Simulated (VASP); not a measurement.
# BaTeH6 (Fm-3m) in VASP: notebook

Aim: see how the results for BaTeH6 move with the level of theory and the settings. Levels: PBEsol, r2SCAN+rVV10. Tasks: single point, relaxation of cell and atoms.

Everything below comes from runs of VASP 6.6.1. Logs are shortened: lines on timing, memory, paths and dates and some standing lists are left out, and cuts for length are marked.

### 1 The cell of the first run

It takes space group Fm-3m (No. 225, cubic). Conventional cell: a = 9.032 Å, b = 9.032 Å, c = 9.032 Å, α = 90.00°, β = 90.00°, γ = 90.00°. Ba (site symmetry m-3m) has 6 H at 2.58 Å within 3.4 Å. Within 2.6 Å of Te (site symmetry m-3m) lie 6 H at 1.94 Å. Within 2.6 Å of H (site symmetry 4mm) lie 1 Te at 1.94 Å and 1 Ba at 2.58 Å.

### 2 Single point, PBEsol

Input file INCAR:

```
SYSTEM = BaTeH6
PREC = Accurate
ENCUT = 520
EDIFF = 1E-7
ISMEAR = -1
SIGMA = 0.03
LREAL = .False.
LASPH = .True.
NELM = 100
ALGO = Normal
ISIF = 2
LWAVE = .False.
LCHARG = .False.
GGA = PS
NBANDS = 21
```

Input file KPOINTS:

```
regular mesh
0
Gamma
  4 4 4
  0 0 0
```

Input file POSCAR:

```
BaTeH6
1.0
    0.0000000000      4.5162414787      4.5162414787
    4.5162414787      0.0000000000      4.5162414787
    4.5162414787      4.5162414787      0.0000000000
Ba Te H
1 1 6
Direct
    0.5000000000      0.5000000000      0.5000000000
    0.0000000000      0.0000000000      0.0000000000
    0.7855507437      0.2144492563      0.2144492563
    0.2144492563      0.7855507437      0.7855507437
    0.2144492563      0.7855507437      0.2144492563
    0.7855507437      0.2144492563      0.7855507437
    0.2144492563      0.2144492563      0.7855507437
    0.7855507437      0.7855507437      0.2144492563
```

Potentials or basis: VASP PAW PBE potentials, release 64 (Ba_sv, Te, H).

Run with:

```bash
$ cat potpaw_PBE.64/Ba_sv/POTCAR potpaw_PBE.64/Te/POTCAR potpaw_PBE.64/H/POTCAR > POTCAR
$ mpirun -np 1 vasp_std > vasp.out
```

OUTCAR:

```text
SYSTEM = BaTeH6
   PREC = Accurate
   ENCUT = 520
   EDIFF = 1E-7
   ISMEAR = -1
   LREAL = .False.
   LASPH = .True.
   NELM = 100
   ISIF = 2
   GGA = PS

 ion  position               nearest neighbor table
   1  0.500  0.500  0.500-   3 2.58   4 2.58   5 2.58   6 2.58   7 2.58   8 2.58
   2  0.000  0.000  0.000-   3 1.94   4 1.94   5 1.94   6 1.94   7 1.94   8 1.94
   3  0.786  0.214  0.214-   2 1.94   1 2.58
   4  0.214  0.786  0.786-   2 1.94   1 2.58
   5  0.214  0.786  0.214-   2 1.94   1 2.58
   6  0.786  0.214  0.786-   2 1.94   1 2.58
   7  0.214  0.214  0.786-   2 1.94   1 2.58
   8  0.786  0.786  0.214-   2 1.94   1 2.58

  LATTYP: Found a face centered cubic cell.
 ALAT       =     9.0324829574

  Lattice vectors:

 A1 = (   0.0000000000,   4.5162414787,   4.5162414787)
 A2 = (   4.5162414787,   0.0000000000,   4.5162414787)
 A3 = (   4.5162414787,   4.5162414787,   0.0000000000)

Analysis of symmetry for initial positions (statically):
=====================================================================
 Subroutine PRICEL returns:
 Original cell was already a primitive cell.

 Routine SETGRP: Setting up the symmetry group for a
 face centered cubic supercell.

 Subroutine GETGRP returns: Found 48 space group operations
 (whereof 48 operations were pure point group operations)
 out of a pool of 48 trial point group operations.

The static configuration has the point symmetry O_h .

Analysis of symmetry for dynamics (positions and initial velocities):
=====================================================================
 Subroutine PRICEL returns:
 Original cell was already a primitive cell.

 Routine SETGRP: Setting up the symmetry group for a
 face centered cubic supercell.

 Subroutine GETGRP returns: Found 48 space group operations
 (whereof 48 operations were pure point group operations)
 out of a pool of 48 trial point group operations.

The dynamic configuration has the point symmetry O_h .

 Subroutine INISYM returns: Found 48 space group operations
 (whereof 48 operations are pure point group operations),
 and found     1 'primitive' translations

----------------------------------------------------------------------------------------

                                     Primitive cell

  volume of cell :     184.2305

  direct lattice vectors                    reciprocal lattice vectors
     0.000000000  4.516241479  4.516241479    -0.110711529  0.110711529  0.110711529
     4.516241479  0.000000000  4.516241479     0.110711529 -0.110711529  0.110711529
     4.516241479  4.516241479  0.000000000     0.110711529  0.110711529 -0.110711529

  length of vectors
     6.386929950  6.386929950  6.386929950     0.191757993  0.191757993  0.191757993

  position of ions in fractional coordinates (direct lattice)
     0.500000000  0.500000000  0.500000000
     0.000000000  0.000000000  0.000000000
     0.785550744  0.214449256  0.214449256
     0.214449256  0.785550744  0.785550744
     0.214449256  0.785550744  0.214449256
     0.785550744  0.214449256  0.785550744
     0.214449256  0.214449256  0.785550744
     0.785550744  0.785550744  0.214449256

  ion indices of the primitive-cell ions
   primitive index   ion index
                 1           1
                 2           2
                 3           3
                 4           4
                 5           5
                 6           6
                 7           7
                 8           8

----------------------------------------------------------------------------------------

 KPOINTS: regular mesh

Automatic generation of k-mesh.
 Grid dimensions read from file:
 generate k-points for:    4    4    4

 Generating k-lattice:

  Cartesian coordinates                     Fractional coordinates (reciprocal lattice)
    -0.027677882  0.027677882  0.027677882     0.250000000  0.000000000  0.000000000
     0.027677882 -0.027677882  0.027677882     0.000000000  0.250000000  0.000000000
     0.027677882  0.027677882 -0.027677882     0.000000000  0.000000000  0.250000000

  Length of vectors
     0.047939498  0.047939498  0.047939498

  Shift w.r.t. Gamma in fractional coordinates (k-lattice)
     0.000000000  0.000000000  0.000000000

 Subroutine IBZKPT returns following result:
 ===========================================

 Found      8 irreducible k-points:

 Following reciprocal coordinates:
            Coordinates               Weight
  0.000000  0.000000  0.000000      1.000000
  0.250000  0.000000  0.000000      8.000000
  0.500000  0.000000  0.000000      4.000000
  0.250000  0.250000  0.000000      6.000000
  0.500000  0.250000  0.000000     24.000000
 -0.250000  0.250000  0.000000     12.000000
  0.500000  0.500000  0.000000      3.000000
 -0.250000  0.500000  0.250000      6.000000
   k-points           NKPTS =      8   k-points in BZ     NKDIM =      8   number of bands    NBANDS=     21
   number of dos      NEDOS =    301   number of ions     NIONS =      8
   total plane-waves  NPLWV = 110592
   dimension x,y,z NGX =    48 NGY =   48 NGZ =   48
   dimension x,y,z NGXF=    96 NGYF=   96 NGZF=   96
   ions per type =               1   1   6
   NGX,Y,Z   is equivalent  to a cutoff of  12.49, 12.49, 12.49 a.u.
   NGXF,Y,Z  is equivalent  to a cutoff of  24.99, 24.99, 24.99 a.u.
 SYSTEM =  BaTeH6
   PREC   = accura    normal or accurate (medium, high low for compatibility)
   ISTART =      0    job   : 0-new  1-cont  2-samecut
   ICHARG =      2    charge: 1-file 2-atom 10-const
   ISPIN  =      1    spin polarized calculation?
   LNONCOLLINEAR =      F non collinear calculations
   LSORBIT =      F    spin-orbit coupling
   LASPH  =      T    aspherical Exc in radial PAW
   ENCUT  =  520.0 eV  38.22 Ry    6.18 a.u.  11.88 11.88 11.88*2*pi/ulx,y,z
   NELM   =    100;   NELMIN=  2; NELMDL= -5     # of ELM steps
   EDIFF  = 0.1E-06   stopping-criterion for ELM
   LREAL  =      F    real-space projection
   EDIFFG = 0.1E-05   stopping-criterion for IOM
   NSW    =      0    number of steps for IOM
   IBRION =     -1    ionic relax: 0-MD 1-quasi-New 2-CG
   NFREE  =      0    steps in history (QN), initial steepest desc. (CG)
   ISIF   =      2    stress and relaxation
   ISYM   =      2    0-nonsym 1-usesym 2-fastsym
   POTIM  = 0.5000    time-step for ionic-motion
   TEBEG  =    0.0;   TEEND  =   0.0 temperature during run
   PSTRESS=    0.0 pullay stress
   NELECT =      22.0000    total number of electrons
   NUPDOWN=      -1.0000    fix difference up-down
   EMIN   =  10.00;   EMAX   =-10.00  energy-range for DOS
   EFERMI =   0.00;   METHOD = LEGACY
   ISMEAR =    -1;   SIGMA  =   0.03  broadening in eV -4-tet -1-fermi 0-gaus
   EFERMI_NEDOS =   21; number of points for ismear=-14 and -15
   IALGO  =     38    algorithm
   IMIX   =      4    mixing-type and parameters
     AMIX     =   0.40;   BMIX     =  1.00
     AMIX_MAG =   1.60;   BMIX_MAG =  1.00
  volume/ion in A,a.u.               =      23.03       155.41
  Fermi-wavevector in a.u.,A,eV,Ry     =   0.806174  1.523447  8.842642  0.649916
  Thomas-Fermi vector in A             =   1.914556
   LORBIT       =      0    0 simple, 1 ext, 2 COOP (PROOUT), +10 PAW based schemes
   GGA     = PS    functional components
   LHFCALC =     F    Hartree Fock is set to
   AEXX    =    0.0000 exact exchange contribution
   IVDW    =     0    specifies the selected vdW correction
   LEPSILON=     F    determine dielectric tensor
   LRPA    =     F    only Hartree local field effects (RPA)
 non-spin polarized calculation
  energy-cutoff  :      520.00
  volume of cell :      184.23
 maximum number of plane-waves:      4992
   NGX = 23   NGY = 23   NGZ = 23

 number of electron      22.0000002 magnetization

 Free energy of the ion-electron system (eV)
  ---------------------------------------------------
  ext. energy  EPLUGINS =         0.00000000
  ---------------------------------------------------
  free energy    TOTEN  =       -22.88463722 eV

  energy without entropy =      -22.88463722  energy(sigma->0) =      -22.88463722

 E-fermi :   0.8509     XC(G=0):  -6.3651

 val. band max:        0.2081722947   @ k =   0.5000   0.0000   0.0000
 cond. band min:       1.6429428606   @ k =   0.5000   0.5000   0.0000
 fundamental gap:      1.4347705658
 Fermi energy:         0.8509221554

 k-point     1 :       0.0000    0.0000    0.0000
  band No.  band energies     occupation
      1     -28.0022      2.00000
      2     -13.2226      2.00000
      3     -13.2226      2.00000
      4     -13.2226      2.00000
      5     -12.6562      2.00000
      6      -5.3512      2.00000
[... 13 lines left out ...]
     20       5.8116      0.00000
     21       6.3443      0.00000

 k-point     2 :       0.2500    0.0000    0.0000
  band No.  band energies     occupation
      1     -28.0021      2.00000
      2     -13.2870      2.00000
      3     -13.2217      2.00000
      4     -13.2217      2.00000
      5     -12.5711      2.00000
      6      -5.5635      2.00000
[... 13 lines left out ...]
     20       5.7195      0.00000
     21       6.3077      0.00000

 k-point     3 :       0.5000    0.0000    0.0000
  band No.  band energies     occupation
      1     -28.0020      2.00000
      2     -13.3391      2.00000
      3     -13.2207      2.00000
      4     -13.2207      2.00000
      5     -12.4981      2.00000
      6      -5.7471      2.00000
[... 13 lines left out ...]
     20       4.7538      0.00000
     21       6.6053      0.00000
[... 73 lines left out ...]
 k-point     7 :       0.5000    0.5000    0.0000
  band No.  band energies     occupation
      1     -28.0019      2.00000
      2     -13.2346      2.00000
      3     -13.2279      2.00000
      4     -13.2279      2.00000
      5     -12.6389      2.00000
      6      -5.4783      2.00000
[... 13 lines left out ...]
     20       5.9872      0.00000
     21       5.9872      0.00000

 k-point     8 :      -0.2500    0.5000    0.2500
  band No.  band energies     occupation
      1     -28.0019      2.00000
      2     -13.2651      2.00000
      3     -13.2313      2.00000
      4     -13.2313      2.00000
      5     -12.5853      2.00000
      6      -5.6339      2.00000
[... 13 lines left out ...]
     20       5.9780      0.00000
     21       6.2564      0.00000

------------------------ aborting loop because EDIFF is reached ----------------------------------------

  FORCE on cell =-STRESS in cart. coord.  units (eV):
  Direction    XX          YY          ZZ          XY          YZ          ZX
  --------------------------------------------------------------------------------------
  -------------------------------------------------------------------------------------
  Total        0.1664510      0.1664510      0.1664510      0.0000000      0.0000000     -0.0000000
  in kB        1.4475564      1.4475564      1.4475564      0.0000000      0.0000000     -0.0000000
  external PRESSURE =       1.4475564 kB  Pullay stress =       0.0000000 kB

 VOLUME and BASIS-vectors are now :
 -----------------------------------------------------------------------------
  energy-cutoff  :      520.00
  volume of cell :      184.23
      direct lattice vectors                 reciprocal lattice vectors
     0.000000000  4.516241479  4.516241479    -0.110711529  0.110711529  0.110711529
     4.516241479  0.000000000  4.516241479     0.110711529 -0.110711529  0.110711529
     4.516241479  4.516241479  0.000000000     0.110711529  0.110711529 -0.110711529

 POSITION                                       TOTAL-FORCE (eV/Angst)
 -----------------------------------------------------------------------------------
      4.51624      4.51624      4.51624        -0.000000     -0.000000     -0.000000
      0.00000      0.00000      0.00000         0.000000      0.000000     -0.000000
      1.93701      4.51624      4.51624        -0.014870      0.000000      0.000000
      7.09547      4.51624      4.51624         0.014870      0.000000      0.000000
      4.51624      1.93701      4.51624         0.000000     -0.014870      0.000000
      4.51624      7.09547      4.51624         0.000000      0.014870      0.000000
      4.51624      4.51624      1.93701         0.000000      0.000000     -0.014870
      4.51624      4.51624      7.09547         0.000000      0.000000      0.014870
 -----------------------------------------------------------------------------------
    total drift:                                0.000000     -0.000000     -0.000000

  FREE ENERGIE OF THE ION-ELECTRON SYSTEM (eV)
  ---------------------------------------------------
  free  energy   TOTEN  =       -22.8846372202 eV

  energy  without entropy=      -22.8846372202  energy(sigma->0) =      -22.88463722
```

It took 27 s on 1 thread of Intel Xeon 6975P-C (Granite Rapids), shared host; peak memory 0.33 GiB.

Results:

- Free energy: -22.8846 eV
- Pressure: 0.1 GPa
- Largest force: 0.015 eV/Å
- Band gap on the k mesh: 1.43 eV (least direct gap 1.70 eV)

Forces in eV/Å, atoms in the order of the input:
```
Ba   0.000  0.000  0.000
Te   0.000  0.000  0.000
H   -0.015  0.000  0.000
H    0.015  0.000  0.000
H    0.000 -0.015  0.000
H    0.000  0.015  0.000
H    0.000  0.000 -0.015
H    0.000  0.000  0.015
```

Caveat: the PAW data sets were made with another functional, which shifts forces and pressure a little; spin-orbit coupling is left out, which moves the levels of the heavy elements.

### 3 Single point, r2SCAN+rVV10

This run uses another cell than the first one, of 23.31 Å³/atom.

Input file POSCAR:

```
BaTeH6
1.0
    0.0000000000      4.5343641044      4.5343641044
    4.5343641044      0.0000000000      4.5343641044
    4.5343641044      4.5343641044      0.0000000000
Ba Te H
1 1 6
Direct
    0.5000000000      0.5000000000      0.5000000000
    0.0000000000      0.0000000000      0.0000000000
    0.7875541483      0.2124458517      0.2124458517
    0.2124458517      0.7875541483      0.7875541483
    0.2124458517      0.7875541483      0.2124458517
    0.7875541483      0.2124458517      0.7875541483
    0.2124458517      0.2124458517      0.7875541483
    0.7875541483      0.7875541483      0.2124458517
```

Input file INCAR.step1:

```
SYSTEM = BaTeH6
  ALGO = Normal
  EDIFF = 1E-4
  ENCUT = 520
  GGA = PE
  ISMEAR = -1
  LASPH = .True.
  LCHARG = .False.
  LREAL = .False.
  LWAVE = .True.
  NBANDS = 21
  NELM = 100
  PREC = Accurate
  SIGMA = 0.03
```

Input file INCAR.step2:

```
SYSTEM = BaTeH6
  ALGO = Normal
  BPARAM = 11.95
  CPARAM = 0.0093
  EDIFF = 1E-6
  ENCUT = 520
  ISIF = 2
  ISMEAR = -1
  ISTART = 1
  IVDW_NL = 2
  LASPH = .True.
  LCHARG = .True.
  LELF = .True.
  LMIXTAU = .True.
  LREAL = .False.
  LUSE_VDW = .True.
  LVHAR = .True.
  LWAVE = .False.
  METAGGA = R2SCAN
  NBANDS = 21
  NELM = 100
  PREC = Accurate
  SIGMA = 0.03
```

Input file KPOINTS:

```
k-points
0
Gamma
  4 4 4
  0 0 0
```

Potentials or basis: VASP PAW PBE potentials, release 64 (Ba_sv, Te, H).

Run with:

```bash
$ cat potpaw_PBE.64/Ba_sv/POTCAR potpaw_PBE.64/Te/POTCAR potpaw_PBE.64/H/POTCAR > POTCAR
$ cp INCAR.step1 INCAR
$ mpirun -np 1 vasp_std > vasp.out
$ cp INCAR.step2 INCAR
$ mpirun -np 1 vasp_std > vasp.out
```

Wall time 3.2 min (1 thread of Intel Xeon 6975P-C (Granite Rapids), shared host); peak memory 0.76 GiB.

It converged, with:

```
Free energy            : -69.3189 eV
Pressure               : 0.1 GPa
Largest force          : 0.018 eV/Å
Band gap on the k mesh : 1.56 eV (least direct gap 1.96 eV)
```

Forces in eV/Å, atoms in the order of the input:
```
Ba   0.000  0.000  0.000
Te   0.000  0.000  0.000
H   -0.018  0.000  0.000
H    0.018  0.000  0.000
H    0.000 -0.018  0.000
H    0.000  0.018  0.000
H    0.000  0.000 -0.018
H    0.000  0.000  0.018
```

Levels at points of the mesh, in eV from the valence-band top:
```tsv
k point	band 9	band 10	band 11	band 12	band 13	band 14
(0.00, 0.00, 0.00)	-3.00	-3.00	-1.58	2.25	2.25	2.25
(0.50, 0.00, 0.00)	-2.32	-2.32	0.00	1.96	2.13	2.13
(0.50, 0.50, 0.00)	-3.10	-2.90	-0.74	1.56	3.24	3.68
```

Caveat: the PAW data sets were made with another functional, which shifts forces and pressure a little; spin-orbit coupling is left out, which moves the levels of the heavy elements.

(Continued in part 2 of 2.)
